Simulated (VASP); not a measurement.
# LiBiSe2 (R-3m) in VASP: settings compared, part 2 of 2

VASP 6.6.1.

## 4. Relaxation of cell and atoms, PBEsol

This run uses another cell than the first one, of 18.81 Å³/atom.

File INCAR:

```
PREC = Accurate
ENCUT = 600
EDIFF = 1E-7
ISMEAR = -1
SIGMA = 0.03
LREAL = F
LASPH = T
NELM = 60
ALGO = Normal
ISIF = 3
LWAVE = F
LCHARG = F
GGA = PS
IBRION = 2
NSW = 100
EDIFFG = -0.01
```

File KPOINTS:

```
regular mesh
0
Gamma
  6 6 6
```

File POSCAR:

```
LiBiSe2
1.0
    1.8805398780      1.0857302048      6.1418175226
   -1.8805398780      1.0857302048      6.1418175226
    0.0000000000     -2.1714604095      6.1418175226
Li Bi Se
1 1 2
Direct
    1.0000000000      0.0000000000      0.0000000000
    0.5000000000      0.5000000000      0.5000000000
    0.2500000000      0.2500000000      0.2500000000
    0.7500000000      0.7500000000      0.7500000000
```

Started as:

```sh
$ cat potpaw_PBE.64/Li_sv/POTCAR potpaw_PBE.64/Bi_d/POTCAR potpaw_PBE.64/Se/POTCAR > POTCAR
$ mpirun -np 1 vasp_std > vasp.out
```

It took 17 min on 1 thread of Intel Xeon Platinum 8375C at 2.90GHz (Ice Lake), shared host; peak memory 0.46 GiB.

Results (log left out):

* Free energy: -16.8865 eV
* Relaxed volume: 23.40 Å³/atom
* Relaxed cell: a = 6.900 Å, b = 6.900 Å, c = 6.900 Å, α = 34.41°, β = 34.41°, γ = 34.41°
* Space group after relaxing (to 0.1 Å): R-3m (No. 166)
* Energy gained by relaxing: 380.2 meV/atom
* Ionic steps: 10
* Pressure after relaxing: 0.0 GPa
* Band gap on the k mesh: 0.89 eV

Step by step:
| step | energy change (eV) | largest force (eV/Å) | pressure (GPa) | volume (Å³) |
| --- | --- | --- | --- | --- |
| 1 | 0.0000 | 3.1102 | 25.96 | 75.24 |
| 2 | -0.8847 | 1.0255 | -7.84 | 113.54 |
| 3 | -1.5147 | 0.0337 | -0.38 | 94.99 |
| 4 | -1.5152 | 0.0717 | -0.09 | 94.56 |
| 5 | -1.5169 | 0.0714 | -0.06 | 94.40 |
| 6 | -1.5198 | 0.0705 | 0.06 | 93.91 |
| 7 | -1.5199 | 0.0698 | 0.09 | 93.80 |
| 8 | -1.5203 | 0.0113 | -0.16 | 93.99 |
| 9 | -1.5203 | 0.0147 | -0.16 | 93.98 |
| 10 | -1.5207 | 0.0006 | -0.01 | 93.60 |

Final structure:
```
CELL_PARAMETERS angstrom
2.04108 1.17842 6.48549
-2.04108 1.17842 6.48549
0.00000 -2.35684 6.48549
ATOMIC_POSITIONS crystal
Li 0.00000 0.00000 0.00000
Bi 0.50000 0.50000 0.50000
Se 0.25620 0.25620 0.25620
Se 0.74380 0.74380 0.74380
```

Levels at points of the mesh, in eV from the valence-band top:
```tsv
k point	band 13	band 14	band 15	band 16	band 17	band 18
(0.00, 0.00, 0.00)	-1.39	-1.08	-1.08	1.25	2.03	2.03
(0.50, 0.00, 0.00)	-2.75	-1.71	-1.17	1.79	3.44	3.79
(0.50, 0.50, 0.00)	-2.31	-0.98	-0.92	1.34	2.40	2.81
(0.50, 0.50, 0.50)	-0.89	-0.89	0.00	0.89	2.24	2.24
```

Caveat: the cutoff is under 1.25 times the usual one of these potentials, so pressure, stress and relaxed cells hold a basis-set (Pulay) error; the volume moved by over 15 % at a fixed basis, so the end points are rough; the PAW data sets were made with another functional, which shifts forces and pressure a little; spin-orbit coupling is left out, which moves the levels of the heavy elements. A k mesh can miss the band edges.

## 5. Single point, r2SCAN+rVV10

This run uses another cell than the first one, of 23.84 Å³/atom.

File POSCAR:

```
LiBiSe2
1.0
    2.0482583056      1.1825624841      6.5605507394
   -2.0482583056      1.1825624841      6.5605507394
    0.0000000000     -2.3651249682      6.5605507394
Li Bi Se
1 1 2
Direct
    1.0000000000      0.0000000000      0.0000000000
    0.5000000000      0.5000000000      0.5000000000
    0.2551675880      0.2551675880      0.2551675880
    0.7448324120      0.7448324120      0.7448324120
```

File INCAR.step1:

```
PREC = Accurate
ENCUT = 520
ISMEAR = -1
SIGMA = 0.03
LREAL = F
LASPH = T
NELM = 80
NBANDS = 23
GGA = PE
ALGO = Normal
EDIFF = 1E-4
LWAVE = T
LCHARG = F
```

File INCAR.step2:

```
PREC = Accurate
ENCUT = 520
EDIFF = 1E-7
ISMEAR = -1
SIGMA = 0.03
LREAL = F
LASPH = T
NELM = 80
ALGO = Normal
ISIF = 2
LWAVE = F
LCHARG = F
METAGGA = R2SCAN
LMIXTAU = T
LUSE_VDW = T
IVDW_NL = 2
BPARAM = 11.95
CPARAM = 0.0093
NBANDS = 23
ISTART = 1
```

File KPOINTS:

```
Automatic mesh
0
Gamma
  8 8 8
```

Started as:

```sh
$ cat potpaw_PBE.64/Li_sv/POTCAR potpaw_PBE.64/Bi_d/POTCAR potpaw_PBE.64/Se/POTCAR > POTCAR
$ cp INCAR.step1 INCAR
$ mpirun -np 1 vasp_std > vasp.out
$ cp INCAR.step2 INCAR
$ mpirun -np 1 vasp_std > vasp.out
```

It took 34 min on 1 thread of Intel Xeon Platinum 8375C at 2.90GHz (Ice Lake), shared host; peak memory 1.1 GiB.

The run converged. Its results:

```yaml
Free_energy: -92.0479 eV
Largest_force: 0.036 eV/Å
Band_gap_on_the_k_mesh: 1.35 eV
```

Forces on the atoms (eV/Å):
```
Li   0.000  0.000  0.000
Bi   0.000  0.000  0.000
Se   0.000  0.000  0.036
Se   0.000  0.000 -0.036
```

Levels at points of the mesh, in eV from the valence-band top:
```tsv
k point	band 13	band 14	band 15	band 16	band 17	band 18
(0.00, 0.00, 0.00)	-1.41	-1.12	-1.12	1.62	2.32	2.32
(0.50, 0.00, 0.00)	-2.70	-1.70	-1.14	2.18	3.71	4.13
(0.50, 0.50, 0.00)	-2.20	-1.05	-1.00	1.81	2.74	3.13
(0.50, 0.50, 0.50)	-0.94	-0.94	0.00	1.35	2.49	2.49
```

Caveat: the cutoff is under 1.25 times the usual one of these potentials, so pressure, stress and relaxed cells hold a basis-set (Pulay) error; the PAW data sets were made with another functional, which shifts forces and pressure a little; spin-orbit coupling is left out, which moves the levels of the heavy elements.

## 6. Overview

| task | level | cell | k mesh | cutoff (eV) | gap on the mesh (eV) | largest force (eV/Å) |
| --- | --- | --- | --- | --- | --- | --- |
| single point | PBEsol | a = 6.902 Å, angles 34.4°, 4 atoms, atomic positions A | 6 × 6 × 6 | 520 | 0.89 | 0.01 |
| single point | r2SCAN+rVV10 | a = 6.974 Å, angles 34.2°, 4 atoms, atomic positions B | 6 × 6 × 6 | 520 | 1.34 | 0.05 |
| relaxation of cell and atoms | PBEsol | relaxed from a = 6.514 Å, angles 33.6°, 4 atoms, atomic positions C | 6 × 6 × 6 | 600 | 0.89 | - |
| single point | r2SCAN+rVV10 | a = 6.974 Å, angles 34.2°, 4 atoms, atomic positions B | 8 × 8 × 8 | 520 | 1.35 | 0.04 |

Alike in all rows: potentials or basis VASP PAW PBE potentials, release 64 (Li_sv, Bi_d, Se); no spin polarisation; smearing fermi-dirac 0.03 eV.

Caveats: the cutoff is under 1.25 times the usual one of these potentials, so pressure, stress and relaxed cells hold a basis-set (Pulay) error; the PAW data sets were made with another functional, which shifts forces and pressure a little; spin-orbit coupling is left out, which moves the levels of the heavy elements; the volume moved by over 15 % at a fixed basis, so the end points are rough (at least some runs).

Absolute energies hang on the potentials; compare differences alone.
